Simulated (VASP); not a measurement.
# MnF2 (P4_2/mnm) in VASP: a series of runs

MnF2 is run at these levels: PBE; tasks: single point.

All numbers are computed with VASP 6.6.1; they aren't measurements. Logs are shortened: lines on timing, memory, paths and dates and some standing lists are left out, and cuts for length are marked.

### 1 The cell of the first run

The structure is tetragonal, space group P4_2/mnm (No. 136). The conventional cell has a = 4.851 Å, b = 4.851 Å, c = 3.304 Å, α = 90.00°, β = 90.00°, γ = 90.00°. F (site symmetry m2m) has 3 Mn at 2.09 to 2.13 Å and 1 F at 2.68 Å within 2.8 Å. Within 2.8 Å of Mn (site symmetry mmm) lie 6 F at 2.09 to 2.13 Å.

### 2 Single point, PBE, collinear spin, antiferromagnetic start

INCAR

```
SYSTEM = MnF2
ALGO = Normal ; EDIFF = 1E-7
ENCUT = 520 ; GGA = PE
ISIF = 2 ; ISMEAR = -1
ISPIN = 2 ; LASPH = .True.
LCHARG = .False. ; LMAXMIX = 4
LORBIT = 11 ; LREAL = .False.
LWAVE = .False. ; MAGMOM = 0 0 0 0 4.5 -4.5
NBANDS = 40 ; NELM = 150
PREC = Accurate ; SIGMA = 0.05
```

KPOINTS

```
k-points
0
Gamma
  5 5 7
  0 0 0
```

POSCAR

```
MnF2
1.0
    4.8509000000      0.0000000000      0.0000000000
    0.0000000000      4.8509000000      0.0000000000
    0.0000000000      0.0000000000      3.3043000000
F Mn
4 2
Direct
    0.3046000000      0.3046000000      0.0000000000
    0.1954000000      0.8046000000      0.5000000000
    0.6954000000      0.6954000000      0.0000000000
    0.8046000000      0.1954000000      0.5000000000
    0.0000000000      0.0000000000      0.0000000000
    0.5000000000      0.5000000000      0.5000000000
```

Potentials or basis: VASP PAW PBE potentials, release 64 (F, Mn_pv).

Command:

```
cat potpaw_PBE.64/F/POTCAR potpaw_PBE.64/Mn_pv/POTCAR > POTCAR
mpirun -np 1 vasp_std > vasp.out
```

OUTCAR:

```text
SYSTEM = MnF2
   EDIFF = 1E-7
   ENCUT = 520
   GGA = PE
   ISIF = 2
   ISMEAR = -1
   ISPIN = 2
   LASPH = .True.
   LORBIT = 11
   LREAL = .False.
   NELM = 150
   PREC = Accurate

 ion  position               nearest neighbor table
   1  0.305  0.305  0.000-   5 2.09   6 2.13   6 2.13
   2  0.195  0.805  0.500-   6 2.09   5 2.13   5 2.13
   3  0.695  0.695  0.000-   5 2.09   6 2.13   6 2.13
   4  0.805  0.195  0.500-   6 2.09   5 2.13   5 2.13
   5  0.000  0.000  0.000-   1 2.09   3 2.09   2 2.13   4 2.13   2 2.13   4 2.13
   6  0.500  0.500  0.500-   2 2.09   4 2.09   3 2.13   1 2.13   1 2.13   3 2.13

  LATTYP: Found a simple tetragonal cell.
 ALAT       =     4.8509000000
 C/A-ratio  =     0.6811725659

  Lattice vectors:

 A1 = (   4.8509000000,   0.0000000000,   0.0000000000)
 A2 = (   0.0000000000,   4.8509000000,   0.0000000000)
 A3 = (   0.0000000000,   0.0000000000,   3.3043000000)

Analysis of symmetry for initial positions (statically):
=====================================================================
 Subroutine PRICEL returns:
 Original cell was already a primitive cell.

 Routine SETGRP: Setting up the symmetry group for a
 simple tetragonal supercell.

 Subroutine GETGRP returns: Found 16 space group operations
 (whereof  8 operations were pure point group operations)
 out of a pool of 16 trial point group operations.

The static configuration has the point symmetry D_2h.
 The point group associated with its full space group is D_4h.

Analysis of symmetry for dynamics (positions and initial velocities):
=====================================================================
 Subroutine PRICEL returns:
 Original cell was already a primitive cell.

 Routine SETGRP: Setting up the symmetry group for a
 simple tetragonal supercell.

 Subroutine GETGRP returns: Found 16 space group operations
 (whereof  8 operations were pure point group operations)
 out of a pool of 16 trial point group operations.

The dynamic configuration has the point symmetry D_2h.
 The point group associated with its full space group is D_4h.

Analysis of structural, dynamic, and magnetic symmetry:
=====================================================================
 Subroutine PRICEL returns:
 Original cell was already a primitive cell.

 Routine SETGRP: Setting up the symmetry group for a
 simple tetragonal supercell.

 Subroutine GETGRP returns: Found 16 space group operations
 (whereof  8 operations were pure point group operations)
 out of a pool of 16 trial point group operations.

The overall configuration has the point symmetry D_2h.
 The point group associated with its full space group is D_4h.

 Subroutine INISYM returns: Found 16 space group operations
 (whereof  8 operations are pure point group operations),
 and found     1 'primitive' translations

----------------------------------------------------------------------------------------

                                     Primitive cell

  volume of cell :      77.7542

  direct lattice vectors                    reciprocal lattice vectors
     4.850900000  0.000000000  0.000000000     0.206147313  0.000000000  0.000000000
     0.000000000  4.850900000  0.000000000     0.000000000  0.206147313  0.000000000
     0.000000000  0.000000000  3.304300000     0.000000000  0.000000000  0.302635959

  length of vectors
     4.850900000  4.850900000  3.304300000     0.206147313  0.206147313  0.302635959

  position of ions in fractional coordinates (direct lattice)
     0.304600000  0.304600000  0.000000000
     0.195400000  0.804600000  0.500000000
     0.695400000  0.695400000  0.000000000
     0.804600000  0.195400000  0.500000000
     0.000000000  0.000000000  0.000000000
     0.500000000  0.500000000  0.500000000

  ion indices of the primitive-cell ions
   primitive index   ion index
                 1           1
                 2           2
                 3           3
                 4           4
                 5           5
[... 29 lines left out ...]
            Coordinates               Weight
  0.000000  0.000000  0.000000      1.000000
  0.200000  0.000000  0.000000      4.000000
  0.400000  0.000000  0.000000      4.000000
  0.200000  0.200000  0.000000      4.000000
  0.400000  0.200000  0.000000      8.000000
  0.400000  0.400000  0.000000      4.000000
[... 16 lines left out ...]
  0.400000  0.200000  0.428571     16.000000
  0.400000  0.400000  0.428571      8.000000
   k-points           NKPTS =     24   k-points in BZ     NKDIM =     24   number of bands    NBANDS=     40
   number of dos      NEDOS =    301   number of ions     NIONS =      6
   total plane-waves  NPLWV =  36288
   dimension x,y,z NGX =    36 NGY =   36 NGZ =   28
   dimension x,y,z NGXF=    72 NGYF=   72 NGZF=   56
   ions per type =               4   2
   NGX,Y,Z   is equivalent  to a cutoff of  12.34, 12.34, 14.09 a.u.
   NGXF,Y,Z  is equivalent  to a cutoff of  24.68, 24.68, 28.17 a.u.
 SYSTEM =  MnF2
   PREC   = accura    normal or accurate (medium, high low for compatibility)
   ISTART =      0    job   : 0-new  1-cont  2-samecut
   ICHARG =      2    charge: 1-file 2-atom 10-const
   ISPIN  =      2    spin polarized calculation?
   LNONCOLLINEAR =      F non collinear calculations
   LSORBIT =      F    spin-orbit coupling
   LASPH  =      T    aspherical Exc in radial PAW
   ENCUT  =  520.0 eV  38.22 Ry    6.18 a.u.   9.02  9.02  6.14*2*pi/ulx,y,z
   NELM   =    150;   NELMIN=  2; NELMDL= -5     # of ELM steps
   EDIFF  = 0.1E-06   stopping-criterion for ELM
   LREAL  =      F    real-space projection
   EDIFFG = 0.1E-05   stopping-criterion for IOM
   NSW    =      0    number of steps for IOM
   IBRION =     -1    ionic relax: 0-MD 1-quasi-New 2-CG
   NFREE  =      0    steps in history (QN), initial steepest desc. (CG)
   ISIF   =      2    stress and relaxation
   ISYM   =      2    0-nonsym 1-usesym 2-fastsym
   POTIM  = 0.5000    time-step for ionic-motion
   TEBEG  =    0.0;   TEEND  =   0.0 temperature during run
   PSTRESS=    0.0 pullay stress
   NELECT =      54.0000    total number of electrons
   NUPDOWN=      -1.0000    fix difference up-down
   EMIN   =  10.00;   EMAX   =-10.00  energy-range for DOS
   EFERMI =   0.00;   METHOD = LEGACY
   ISMEAR =    -1;   SIGMA  =   0.05  broadening in eV -4-tet -1-fermi 0-gaus
   EFERMI_NEDOS =   21; number of points for ismear=-14 and -15
   IALGO  =     38    algorithm
   IMIX   =      4    mixing-type and parameters
     AMIX     =   0.40;   BMIX     =  1.00
     AMIX_MAG =   1.60;   BMIX_MAG =  1.00
  volume/ion in A,a.u.               =      12.96        87.45
  Fermi-wavevector in a.u.,A,eV,Ry     =   1.449766  2.739661 28.597035  2.101823
  Thomas-Fermi vector in A             =   2.567455
   LORBIT       =     11    0 simple, 1 ext, 2 COOP (PROOUT), +10 PAW based schemes
   GGA     = PE    functional components
   LHFCALC =     F    Hartree Fock is set to
   AEXX    =    0.0000 exact exchange contribution
   IVDW    =     0    specifies the selected vdW correction
   LEPSILON=     F    determine dielectric tensor
   LRPA    =     F    only Hartree local field effects (RPA)
 spin polarized calculation
  energy-cutoff  :      520.00
  volume of cell :       77.75
 maximum number of plane-waves:      2108
   NGX = 19   NGY = 19   NGZ = 13

 number of electron      54.0000030 magnetization       0.0000000

 number of electron      54.0000030 magnetization      -0.0000000

 Free energy of the ion-electron system (eV)
  ---------------------------------------------------
  ext. energy  EPLUGINS =         0.00000000
  ---------------------------------------------------
  free energy    TOTEN  =       -39.39976896 eV

  energy without entropy =      -39.39976896  energy(sigma->0) =      -39.39976896

 E-fermi :   3.9990     XC(G=0):  -9.8135

 val. band max:        2.8880569245   @ k =   0.4000   0.0000   0.0000
 cond. band min:       5.0924058378   @ k =   0.0000   0.0000   0.0000
 fundamental gap:      2.2043489133
 Fermi energy:         3.9990013113

 spin component 1

 k-point     1 :       0.0000    0.0000    0.0000
  band No.  band energies     occupation
      1     -46.6081      1.00000
      2     -46.5391      1.00000
      3     -46.5306      1.00000
      4     -41.6911      1.00000
      5     -41.6256      1.00000
      6     -41.6169      1.00000
[... 997 lines left out ...]
     38      12.9351      0.00000
     39      13.4711      0.00000
 Fermi energy:         3.9990013113

 spin component 2

 k-point     1 :       0.0000    0.0000    0.0000
  band No.  band energies     occupation
      1     -46.6081      1.00000
      2     -46.5391      1.00000
      3     -46.5306      1.00000
      4     -41.6911      1.00000
      5     -41.6256      1.00000
      6     -41.6169      1.00000
[... 997 lines left out ...]
     38      13.1243      0.00000
     39      13.2237      0.00000
 [bands above 39 left out]

------------------------ aborting loop because EDIFF is reached ----------------------------------------

  FORCE on cell =-STRESS in cart. coord.  units (eV):
  Direction    XX          YY          ZZ          XY          YZ          ZX
  --------------------------------------------------------------------------------------
  -------------------------------------------------------------------------------------
  Total        1.8001875      1.8001875      1.8486690      0.0000000      0.0000000      0.0000000
  in kB       37.0940464     37.0940464     38.0930401      0.0000000      0.0000000      0.0000000
  external PRESSURE =      37.4270443 kB  Pullay stress =       0.0000000 kB

 VOLUME and BASIS-vectors are now :
 -----------------------------------------------------------------------------
  energy-cutoff  :      520.00
  volume of cell :       77.75
      direct lattice vectors                 reciprocal lattice vectors
     4.850900000  0.000000000  0.000000000     0.206147313  0.000000000  0.000000000
     0.000000000  4.850900000  0.000000000     0.000000000  0.206147313  0.000000000
     0.000000000  0.000000000  3.304300000     0.000000000  0.000000000  0.302635959

 POSITION                                       TOTAL-FORCE (eV/Angst)
 -----------------------------------------------------------------------------------
      1.47758      1.47758      0.00000        -0.057366     -0.057366      0.000000
      0.94787      3.90303      1.65215         0.057366     -0.057366      0.000000
      3.37332      3.37332      0.00000         0.057366      0.057366      0.000000
      3.90303      0.94787      1.65215        -0.057366      0.057366      0.000000
      0.00000      0.00000      0.00000         0.000000      0.000000      0.000000
      2.42545      2.42545      1.65215         0.000000      0.000000      0.000000
 -----------------------------------------------------------------------------------
    total drift:                                0.000000      0.000000     -0.000000

  FREE ENERGIE OF THE ION-ELECTRON SYSTEM (eV)
  ---------------------------------------------------
  free  energy   TOTEN  =       -39.3997689584 eV

  energy  without entropy=      -39.3997689583  energy(sigma->0) =      -39.39976896

 total charge

# of ion       s       p       d       tot
------------------------------------------
    1        1.736   4.367   0.000   6.102
    2        1.736   4.367   0.000   6.102
    3        1.736   4.367   0.000   6.102
    4        1.736   4.367   0.000   6.102
    5        0.164   6.148   4.965  11.276
    6        0.164   6.148   4.965  11.276
--------------------------------------------------
tot          7.270  29.762   9.930  46.962

 magnetization (x)

# of ion       s       p       d       tot
------------------------------------------
    1       -0.003  -0.025   0.000  -0.027
    2        0.003   0.025   0.000   0.027
    3       -0.003  -0.025   0.000  -0.027
    4        0.003   0.025   0.000   0.027
    5        0.017   0.016   4.499   4.532
    6       -0.017  -0.016  -4.499  -4.532
--------------------------------------------------
tot         -0.000   0.000  -0.000  -0.000
```

Run time: 60 s. Hardware: 1 thread of Intel Xeon 8481C, shared host; peak memory 0.27 GiB.

Results:

- Free energy: -39.3998 eV
- Pressure: 3.7 GPa
- Largest force: 0.081 eV/Å
- Band gap on the k mesh: 2.20 eV (least direct gap 2.26 eV)
- Net moment: 0.00 μB per cell
- Site moments: F -0.03, +0.03 (each value once); Mn +4.53, -4.53 μB
- Valence electrons inside the program's atomic spheres: F 6.10; Mn 11.28

Forces on the atoms (eV/Å):
```
F   -0.057 -0.057  0.000
F    0.057 -0.057  0.000
F    0.057  0.057  0.000
F   -0.057  0.057  0.000
Mn   0.000  0.000  0.000
Mn   0.000  0.000  0.000
```

Stress tensor (GPa, compression positive):
```
3.71 0.00 0.00
0.00 3.71 0.00
0.00 0.00 3.81
```

Levels at points of the mesh, in eV from the valence-band top:
Spin up:
```csv
k point,band 25,band 26,band 27,band 28,band 29,band 30
"(0.00, 0.00, 0.00)",-1.28,-0.38,-0.06,2.20,2.56,3.04
```
Spin down:
```csv
k point,band 23,band 24,band 25,band 26,band 27,band 28,band 29,band 30,band 31,band 32
"(0.00, 0.00, 0.00)",-1.69,-1.45,-1.28,-0.38,-0.06,2.20,2.56,3.04,3.04,4.03
```

Caveat: the cell stands under pressure. A k mesh can miss the band edges.

[end of part 1 of 2]
